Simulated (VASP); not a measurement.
# TaSi26C27 (a cell with a defect) in VASP: relaxation of the atoms with PBE

Aim: the relaxation of the atoms of TaSi26C27 (a cell with a defect) with PBE.

Everything below comes from runs of VASP 6.6.1. Logs are shortened: lines on timing, memory, paths and dates and some standing lists are left out, and cuts for length are marked.

## Step 1: The cell of the first run

The cell holds a defect, 54 atoms: a = 9.245 Å, b = 9.245 Å, c = 9.245 Å, α = 60.00°, β = 60.00°, γ = 60.00°.

## Step 2: Relaxation of the atoms, PBE

File INCAR:

```
PREC = Accurate
ENCUT = 520
EDIFF = 1E-6
ISMEAR = -1
SIGMA = 0.01
LREAL = Auto
LASPH = True
NELM = 100
ALGO = Normal
ISIF = 2
LWAVE = False
LCHARG = False
GGA = PE
IBRION = 2
NSW = 60
EDIFFG = -0.03
NELECT = 222.0
LUSENCCL = False
```

File KPOINTS:

```
Automatic mesh
0
Gamma
  3 3 3
```

File POSCAR:

```
TaSi26C27
1.0
    0.0000000000      6.5370000000      6.5370000000
    6.5370000000      0.0000000000      6.5370000000
    6.5370000000      6.5370000000      0.0000000000
Ta Si C
1 26 27
Direct
    0.0000000000      0.0000000000      0.0000000000
    0.0000000000      0.0000000000      0.3333333333
    0.0000000000      0.0000000000      0.6666666667
    0.0000000000      0.3333333333      0.0000000000
    0.0000000000      0.3333333333      0.3333333333
    0.0000000000      0.3333333333      0.6666666667
    0.0000000000      0.6666666667      0.0000000000
    0.0000000000      0.6666666667      0.3333333333
    0.0000000000      0.6666666667      0.6666666667
    0.3333333333      0.0000000000      0.0000000000
    0.3333333333      0.0000000000      0.3333333333
    0.3333333333      0.0000000000      0.6666666667
    0.3333333333      0.3333333333      0.0000000000
    0.3333333333      0.3333333333      0.3333333333
    0.3333333333      0.3333333333      0.6666666667
    0.3333333333      0.6666666667      0.0000000000
    0.3333333333      0.6666666667      0.3333333333
    0.3333333333      0.6666666667      0.6666666667
    0.6666666667      0.0000000000      0.0000000000
    0.6666666667      0.0000000000      0.3333333333
    0.6666666667      0.0000000000      0.6666666667
    0.6666666667      0.3333333333      0.0000000000
    0.6666666667      0.3333333333      0.3333333333
    0.6666666667      0.3333333333      0.6666666667
    0.6666666667      0.6666666667      0.0000000000
    0.6666666667      0.6666666667      0.3333333333
    0.6666666667      0.6666666667      0.6666666667
    0.0833333333      0.0833333333      0.0833333333
    0.0833333333      0.0833333333      0.4166666667
    0.0833333333      0.0833333333      0.7500000000
    0.0833333333      0.4166666667      0.0833333333
    0.0833333333      0.4166666667      0.4166666667
    0.0833333333      0.4166666667      0.7500000000
    0.0833333333      0.7500000000      0.0833333333
    0.0833333333      0.7500000000      0.4166666667
    0.0833333333      0.7500000000      0.7500000000
    0.4166666667      0.0833333333      0.0833333333
    0.4166666667      0.0833333333      0.4166666667
    0.4166666667      0.0833333333      0.7500000000
    0.4166666667      0.4166666667      0.0833333333
    0.4166666667      0.4166666667      0.4166666667
    0.4166666667      0.4166666667      0.7500000000
    0.4166666667      0.7500000000      0.0833333333
    0.4166666667      0.7500000000      0.4166666667
    0.4166666667      0.7500000000      0.7500000000
    0.7500000000      0.0833333333      0.0833333333
    0.7500000000      0.0833333333      0.4166666667
    0.7500000000      0.0833333333      0.7500000000
    0.7500000000      0.4166666667      0.0833333333
    0.7500000000      0.4166666667      0.4166666667
    0.7500000000      0.4166666667      0.7500000000
    0.7500000000      0.7500000000      0.0833333333
    0.7500000000      0.7500000000      0.4166666667
    0.7500000000      0.7500000000      0.7500000000
```

Potentials or basis: VASP PAW PBE potentials, release 64 (Ta_pv, Si, C).

Started as:

```console
$ cat potpaw_PBE.64/Ta_pv/POTCAR potpaw_PBE.64/Si/POTCAR potpaw_PBE.64/C/POTCAR > POTCAR
$ mpirun -np 1 vasp_std > vasp.out
```

OUTCAR:

```text
PREC = Accurate
   ENCUT = 520
   EDIFF = 1E-6
   ISMEAR = -1
   LREAL = Auto
   LASPH = True
   NELM = 100
   ISIF = 2
   GGA = PE
   IBRION = 2
   NSW = 60
   EDIFFG = -0.03
   NELECT = 222.0

 ion  position               nearest neighbor table
   1  0.000  0.000  0.000-  28 1.89  30 1.89  34 1.89  46 1.89   7 3.08   8 3.08  10 3.08  12 3.08
                            16 3.08  19 3.08  20 3.08  22 3.08   2 3.08   3 3.08   4 3.08   6 3.08
   2  0.000  0.000  0.333-  28 1.89  29 1.89  35 1.89  47 1.89  10 3.08  11 3.08  17 3.08  20 3.08
                            23 3.08   1 3.08   4 3.08   5 3.08   8 3.08  21 3.08   9 3.08   3 3.08
   3  0.000  0.000  0.667-  30 1.89  29 1.89  36 1.89  48 1.89  12 3.08  18 3.08  19 3.08  21 3.08
                            24 3.08   1 3.08   6 3.08   7 3.08   9 3.08  11 3.08   5 3.08   2 3.08
   4  0.000  0.333  0.000-  28 1.89  31 1.89  33 1.89  49 1.89  10 3.08  13 3.08  15 3.08  22 3.08
                            23 3.08   1 3.08   2 3.08   5 3.08   6 3.08   9 3.08  25 3.08   7 3.08
   5  0.000  0.333  0.333-  29 1.89  31 1.89  50 1.89  32 1.89  14 3.08  23 3.08   2 3.08   4 3.08
                            11 3.08  13 3.08   3 3.08   7 3.08  24 3.08  26 3.08   6 3.08   8 3.08
   6  0.000  0.333  0.667-  30 1.89  32 1.89  33 1.89  51 1.89  15 3.08  22 3.08  24 3.08   1 3.08
                             3 3.08   4 3.08  12 3.08  14 3.08  27 3.08   8 3.08   9 3.08   5 3.08
   7  0.000  0.667  0.000-  34 1.89  31 1.89  36 1.89  52 1.89  16 3.08  18 3.08  19 3.08  25 3.08
                            26 3.08   1 3.08   3 3.08   8 3.08   9 3.08  13 3.08   5 3.08   4 3.08
   8  0.000  0.667  0.333-  32 1.89  34 1.89  35 1.89  53 1.89  17 3.08  20 3.08  26 3.08   1 3.08
                             2 3.08   7 3.08  16 3.08  14 3.08  27 3.08   5 3.08   9 3.08   6 3.08
   9  0.000  0.667  0.667-  36 1.89  35 1.89  33 1.89  54 1.89  25 3.08  27 3.08   3 3.08   7 3.08
[... 62 lines left out ...]
  53  0.750  0.750  0.417-   8 1.89  20 1.89  26 1.89  27 1.89
  54  0.750  0.750  0.750-  27 1.89  21 1.89  25 1.89   9 1.89

  LATTYP: Found a face centered cubic cell.
 ALAT       =    13.0740000000

  Lattice vectors:

 A1 = (   0.0000000000,   6.5370000000,   6.5370000000)
 A2 = (   6.5370000000,   0.0000000000,   6.5370000000)
 A3 = (   6.5370000000,   6.5370000000,   0.0000000000)

Analysis of symmetry for initial positions (statically):
=====================================================================
 Subroutine PRICEL returns:
 Original cell was already a primitive cell.

 Routine SETGRP: Setting up the symmetry group for a
 face centered cubic supercell.

 Subroutine GETGRP returns: Found 24 space group operations
 (whereof 24 operations were pure point group operations)
 out of a pool of 48 trial point group operations.

The static configuration has the point symmetry T_d .

Analysis of symmetry for dynamics (positions and initial velocities):
=====================================================================
 Subroutine PRICEL returns:
 Original cell was already a primitive cell.

 Routine SETGRP: Setting up the symmetry group for a
 face centered cubic supercell.

 Subroutine GETGRP returns: Found 24 space group operations
 (whereof 24 operations were pure point group operations)
 out of a pool of 48 trial point group operations.

The dynamic configuration has the point symmetry T_d .

 Subroutine INISYM returns: Found 24 space group operations
 (whereof 24 operations are pure point group operations),
 and found     1 'primitive' translations

----------------------------------------------------------------------------------------

                                     Primitive cell

  volume of cell :     558.6830

  direct lattice vectors                    reciprocal lattice vectors
     0.000000000  6.537000000  6.537000000    -0.076487685  0.076487685  0.076487685
     6.537000000  0.000000000  6.537000000     0.076487685 -0.076487685  0.076487685
     6.537000000  6.537000000  0.000000000     0.076487685  0.076487685 -0.076487685

  length of vectors
     9.244714057  9.244714057  9.244714057     0.132480557  0.132480557  0.132480557

  position of ions in fractional coordinates (direct lattice)
     0.000000000  0.000000000  0.000000000
     0.000000000  0.000000000  0.333333333
     0.000000000  0.000000000  0.666666667
     0.000000000  0.333333333  0.000000000
     0.000000000  0.333333333  0.333333333
     0.000000000  0.333333333  0.666666667
[... 46 lines left out ...]
     0.750000000  0.750000000  0.416666667
     0.750000000  0.750000000  0.750000000

  ion indices of the primitive-cell ions
   primitive index   ion index
                 1           1
                 2           2
                 3           3
                 4           4
                 5           5
                 6           6
[... 46 lines left out ...]
                53          53
                54          54

----------------------------------------------------------------------------------------

 KPOINTS: Automatic mesh

Automatic generation of k-mesh.
 Grid dimensions read from file:
 generate k-points for:    3    3    3

 Generating k-lattice:

  Cartesian coordinates                     Fractional coordinates (reciprocal lattice)
    -0.025495895  0.025495895  0.025495895     0.333333333  0.000000000  0.000000000
     0.025495895 -0.025495895  0.025495895     0.000000000  0.333333333  0.000000000
     0.025495895  0.025495895 -0.025495895     0.000000000  0.000000000  0.333333333

  Length of vectors
     0.044160186  0.044160186  0.044160186

  Shift w.r.t. Gamma in fractional coordinates (k-lattice)
     0.000000000  0.000000000  0.000000000

 Subroutine IBZKPT returns following result:
 ===========================================

 Found      4 irreducible k-points:

 Following reciprocal coordinates:
            Coordinates               Weight
  0.000000  0.000000  0.000000      1.000000
  0.333333  0.000000  0.000000      8.000000
  0.333333  0.333333  0.000000      6.000000
 -0.333333  0.333333  0.000000     12.000000
   k-points           NKPTS =      4   k-points in BZ     NKDIM =      4   number of bands    NBANDS=    139
   number of dos      NEDOS =    301   number of ions     NIONS =     54
   total plane-waves  NPLWV = 343000
   dimension x,y,z NGX =    70 NGY =   70 NGZ =   70
   dimension x,y,z NGXF=   140 NGYF=  140 NGZF=  140
   ions per type =               1  26  27
   NGX,Y,Z   is equivalent  to a cutoff of  12.59, 12.59, 12.59 a.u.
   NGXF,Y,Z  is equivalent  to a cutoff of  25.18, 25.18, 25.18 a.u.
 SYSTEM =  unknown system
   PREC   = accura    normal or accurate (medium, high low for compatibility)
   ISTART =      0    job   : 0-new  1-cont  2-samecut
   ICHARG =      2    charge: 1-file 2-atom 10-const
   ISPIN  =      1    spin polarized calculation?
   LNONCOLLINEAR =      F non collinear calculations
   LSORBIT =      F    spin-orbit coupling
   LASPH  =      T    aspherical Exc in radial PAW
   ENCUT  =  520.0 eV  38.22 Ry    6.18 a.u.  17.19 17.19 17.19*2*pi/ulx,y,z
   NELM   =    100;   NELMIN=  2; NELMDL= -5     # of ELM steps
   EDIFF  = 0.1E-05   stopping-criterion for ELM
   LREAL  =      T    real-space projection
   EDIFFG = -.3E-01   stopping-criterion for IOM
   NSW    =     60    number of steps for IOM
   IBRION =      2    ionic relax: 0-MD 1-quasi-New 2-CG
   NFREE  =      1    steps in history (QN), initial steepest desc. (CG)
   ISIF   =      2    stress and relaxation
   ISYM   =      2    0-nonsym 1-usesym 2-fastsym
   POTIM  = 0.5000    time-step for ionic-motion
   TEBEG  =    0.0;   TEEND  =   0.0 temperature during run
   PSTRESS=    0.0 pullay stress
   NELECT =     222.0000    total number of electrons
   NUPDOWN=      -1.0000    fix difference up-down
   EMIN   =  10.00;   EMAX   =-10.00  energy-range for DOS
   EFERMI =   0.00;   METHOD = LEGACY
   ISMEAR =    -1;   SIGMA  =   0.01  broadening in eV -4-tet -1-fermi 0-gaus
   EFERMI_NEDOS =   21; number of points for ismear=-14 and -15
   IALGO  =     38    algorithm
   IMIX   =      4    mixing-type and parameters
     AMIX     =   0.40;   BMIX     =  1.00
     AMIX_MAG =   1.60;   BMIX_MAG =  1.00
  volume/ion in A,a.u.               =      10.35        69.82
  Fermi-wavevector in a.u.,A,eV,Ry     =   1.203568  2.274414 19.709076  1.448576
  Thomas-Fermi vector in A             =   2.339318
   LORBIT       =      0    0 simple, 1 ext, 2 COOP (PROOUT), +10 PAW based schemes
   GGA     = PE    functional components
   LHFCALC =     F    Hartree Fock is set to
   AEXX    =    0.0000 exact exchange contribution
   IVDW    =     0    specifies the selected vdW correction
   LEPSILON=     F    determine dielectric tensor
   LRPA    =     F    only Hartree local field effects (RPA)
 conjugate gradient relaxation of ions
 non-spin polarized calculation
  energy-cutoff  :      520.00
  volume of cell :      558.68
 maximum number of plane-waves:     15070
 NGX is ok and might be reduce to    70

--------------------------------------- Ionic step        1  -------------------------------------------

 number of electron     221.9999998 magnetization

 Free energy of the ion-electron system (eV)
  ---------------------------------------------------
  ext. energy  EPLUGINS =         0.00000000
  ---------------------------------------------------
  free energy    TOTEN  =      -418.31717920 eV

  energy without entropy =     -418.31717920  energy(sigma->0) =     -418.31717920

------------------------ aborting loop because EDIFF is reached ----------------------------------------

  FORCE on cell =-STRESS in cart. coord.  units (eV):
  Direction    XX          YY          ZZ          XY          YZ          ZX
  --------------------------------------------------------------------------------------
  -------------------------------------------------------------------------------------
  Total       15.1892159     15.1892159     15.1892159      0.0000000      0.0000000      0.0000000
  in kB       43.5592595     43.5592595     43.5592595      0.0000000      0.0000000      0.0000000
  external PRESSURE =      43.5592595 kB  Pullay stress =       0.0000000 kB
[... 603 lines left out ...]
--------------------------------------- Ionic step        8  -------------------------------------------

 number of electron     221.9999997 magnetization

 Free energy of the ion-electron system (eV)
  ---------------------------------------------------
  ext. energy  EPLUGINS =         0.00000000
  ---------------------------------------------------
  free energy    TOTEN  =      -419.60107740 eV

  energy without entropy =     -419.60107740  energy(sigma->0) =     -419.60107740

 E-fermi :   8.2954     XC(G=0): -11.4094

 val. band max:        7.9775402229   @ k =   0.0000   0.0000   0.0000
 cond. band min:       9.5204187520   @ k =   0.3333   0.3333   0.0000
 fundamental gap:      1.5428785291
 Fermi energy:         8.2953797158

 k-point     1 :       0.0000    0.0000    0.0000
  band No.  band energies     occupation
      1     -25.9704      2.00000
      2     -25.9704      2.00000
      3     -25.9704      2.00000
      4      -7.2888      2.00000
      5      -5.3369      2.00000
      6      -5.3369      2.00000
[... 493 lines left out ...]
    122      12.4271      0.00000
    123      12.7115      0.00000
 [bands above 123 left out]

------------------------ aborting loop because EDIFF is reached ----------------------------------------

  FORCE on cell =-STRESS in cart. coord.  units (eV):
  Direction    XX          YY          ZZ          XY          YZ          ZX
  --------------------------------------------------------------------------------------
  -------------------------------------------------------------------------------------
  Total       10.4806118     10.4806118     10.4806118      0.0000000      0.0000000      0.0000000
  in kB       30.0560405     30.0560405     30.0560405      0.0000000      0.0000000      0.0000000
  external PRESSURE =      30.0560405 kB  Pullay stress =       0.0000000 kB
[... 69 lines left out ...]
  FREE ENERGIE OF THE ION-ELECTRON SYSTEM (eV)
  ---------------------------------------------------
  free  energy   TOTEN  =      -419.6010774035 eV

  energy  without entropy=     -419.6010774035  energy(sigma->0) =     -419.60107740

 reached required accuracy - stopping structural energy minimisation
```

Wall time 7 min (1 × NVIDIA H100 80GB with 1 thread of Intel Xeon Platinum 8481C at 2.70GHz (Sapphire Rapids), shared host); peak memory 1.7 GiB.

What came out:

```yaml
Free_energy: -419.6011 eV
Energy_gained_by_relaxing: 23.8 meV/atom
Ionic_steps: 8
Largest_force_after_relaxing: 0.009 eV/Å
```

Forces on the atoms (eV/Å):
```
Ta   0.000  0.000  0.000
Si  -0.001 -0.001 -0.001
Si   0.001  0.001 -0.001
Si  -0.001 -0.001 -0.001
Si   0.005 -0.005 -0.005
Si   0.001  0.001 -0.001
Si   0.001 -0.001  0.001
Si   0.001 -0.001  0.001
Si  -0.004  0.004  0.004
Si  -0.001 -0.001 -0.001
Si  -0.005  0.005 -0.005
Si   0.001  0.001 -0.001
Si  -0.005 -0.005  0.005
Si   0.005  0.005  0.005
Si   0.000  0.000  0.009
Si   0.001 -0.001  0.001
Si   0.000  0.009  0.000
Si  -0.009  0.000  0.000
Si  -0.001  0.001  0.001
Si  -0.001  0.001  0.001
Si   0.004 -0.004  0.004
Si  -0.001  0.001  0.001
Si   0.009  0.000  0.000
Si   0.000 -0.009  0.000
Si   0.004  0.004 -0.004
Si   0.000  0.000 -0.009
Si  -0.004 -0.004 -0.004
C    0.001  0.001  0.001
C    0.000  0.000 -0.002
C   -0.001 -0.001  0.001
C    0.000 -0.002  0.000
C    0.002  0.000  0.000
C    0.003 -0.003 -0.002
C   -0.001  0.001 -0.001
C    0.003 -0.002 -0.003
C    0.002 -0.003 -0.003
C   -0.002  0.000  0.000
C    0.000  0.002  0.000
C   -0.003  0.003 -0.002
C    0.000  0.000  0.002
C   -0.004 -0.004 -0.004
C    0.004  0.004 -0.004
C   -0.003 -0.002  0.003
C    0.004 -0.004  0.004
C    0.002  0.003  0.003
C    0.001 -0.001 -0.001
C   -0.002  0.003 -0.003
C   -0.003  0.002 -0.003
C   -0.002 -0.003  0.003
C   -0.004  0.004  0.004
C    0.003  0.002  0.003
C   -0.003 -0.003  0.002
C    0.003  0.003  0.002
C    0.000  0.000  0.000
```

The path:
| step | energy change (eV) | largest force (eV/Å) | pressure (GPa) |
| --- | --- | --- | --- |
| 1 | 0.0000 | 4.6695 | 4.36 |
| 2 | -0.6872 | 2.6152 | 2.57 |
| 3 | -1.2215 | 0.5629 | 3.02 |
| 4 | -1.2547 | 0.3694 | 3.03 |
| 5 | -1.2783 | 0.1284 | 3.01 |
| 6 | -1.2837 | 0.0486 | 3.00 |
| 7 | -1.2837 | 0.0415 | 3.00 |
| 8 | -1.2839 | 0.0088 | 3.01 |

Final structure:
```cif
data_structure
_symmetry_space_group_name_H-M 'P 1'
_symmetry_Int_Tables_number 1
_cell_length_a 9.2447
_cell_length_b 9.2447
_cell_length_c 9.2447
_cell_angle_alpha 60.000
_cell_angle_beta 60.000
_cell_angle_gamma 60.000
_cell_volume 558.68
loop_
_atom_site_label
_atom_site_type_symbol
_atom_site_fract_x
_atom_site_fract_y
_atom_site_fract_z
_atom_site_occupancy
Ta1 Ta 0.00000 0.00000 0.00000 1
Si1 Si 0.99907 0.99907 0.33811 1
Si2 Si 0.99907 0.99907 0.66375 1
Si3 Si 0.99907 0.33811 0.99907 1
Si4 Si 0.99941 0.33353 0.33353 1
Si5 Si 0.99907 0.33811 0.66375 1
Si6 Si 0.99907 0.66375 0.99907 1
Si7 Si 0.99907 0.66375 0.33811 1
Si8 Si 0.99975 0.66675 0.66675 1
Si9 Si 0.33811 0.99907 0.99907 1
Si10 Si 0.33353 0.99941 0.33353 1
Si11 Si 0.33811 0.99907 0.66375 1
Si12 Si 0.33353 0.33353 0.99941 1
Si13 Si 0.33353 0.33353 0.33353 1
Si14 Si 0.33368 0.33368 0.66632 1
Si15 Si 0.33811 0.66375 0.99907 1
Si16 Si 0.33368 0.66632 0.33368 1
Si17 Si 0.33368 0.66632 0.66632 1
Si18 Si 0.66375 0.99907 0.99907 1
Si19 Si 0.66375 0.99907 0.33811 1
Si20 Si 0.66675 0.99975 0.66675 1
Si21 Si 0.66375 0.33811 0.99907 1
Si22 Si 0.66632 0.33368 0.33368 1
Si23 Si 0.66632 0.33368 0.66632 1
Si24 Si 0.66675 0.66675 0.99975 1
Si25 Si 0.66632 0.66632 0.33368 1
Si26 Si 0.66675 0.66675 0.66675 1
C1 C 0.08899 0.08899 0.08899 1
C2 C 0.08362 0.08362 0.41638 1
C3 C 0.08899 0.08899 0.73303 1
C4 C 0.08362 0.41638 0.08362 1
C5 C 0.08362 0.41638 0.41638 1
C6 C 0.08347 0.41679 0.74987 1
C7 C 0.08899 0.73303 0.08899 1
C8 C 0.08347 0.74987 0.41679 1
C9 C 0.08347 0.74987 0.74987 1
C10 C 0.41638 0.08362 0.08362 1
C11 C 0.41638 0.08362 0.41638 1
C12 C 0.41679 0.08347 0.74987 1
C13 C 0.41638 0.41638 0.08362 1
C14 C 0.41665 0.41665 0.41665 1
C15 C 0.41665 0.41665 0.75004 1
C16 C 0.41679 0.74987 0.08347 1
C17 C 0.41665 0.75004 0.41665 1
C18 C 0.41679 0.74987 0.74987 1
C19 C 0.73303 0.08899 0.08899 1
C20 C 0.74987 0.08347 0.41679 1
C21 C 0.74987 0.08347 0.74987 1
C22 C 0.74987 0.41679 0.08347 1
C23 C 0.75004 0.41665 0.41665 1
C24 C 0.74987 0.41679 0.74987 1
C25 C 0.74987 0.74987 0.08347 1
C26 C 0.74987 0.74987 0.41679 1
C27 C 0.75000 0.75000 0.75000 1
```

Caveat: the cell carries a net charge on a neutralising background, which shifts energy and pressure; the cell is charged against a uniform background, so pressure and absolute levels hang on convention; spin-orbit coupling is left out, which moves the levels of the heavy elements.
